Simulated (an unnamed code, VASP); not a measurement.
# One calculation of HfH3, two programs

```
CELL_PARAMETERS angstrom
-1.53791 1.52274 3.03403
1.52274 -1.53791 3.03403
1.53028 1.53028 -3.04166
ATOMIC_POSITIONS crystal
Hf 0.00000 0.00000 0.00000
H 0.75000 0.25000 0.50000
H 0.25000 0.75000 0.50000
H 0.50000 0.50000 0.00000
```

Alike in both runs: task single point; functional PBEsol; k mesh 16 × 16 × 16; occupations fermi-dirac, width 0.15 eV; no spin polarisation.

|  | VASP | unnamed code |
| --- | --- | --- |
| version | VASP 6.6.1 | unnamed code |
| potentials or method | VASP PAW PBE potentials, release 64 (Hf_pv, H), cutoff 520 eV | plane waves, PAW |
| valence electrons in the cell | 13 | 29 |

VASP gave:

| Quantity | Value |
| --- | --- |
| pressure (GPa) | -4.8 |
| traceless stress, the component that is largest in VASP (GPa) | -2.89 |

Q: Estimate the unnamed code's values.

A: Pressure (GPa): -3.8; traceless stress, the component that is largest in VASP (GPa): -2.96.

VASP's potentials were made for PBE, not for PBEsol. VASP's potentials hold 13 valence electrons a cell and the unnamed code's 29, so a difference there can come from the potentials and not from the codes.

Neither program's run includes spin-orbit coupling.
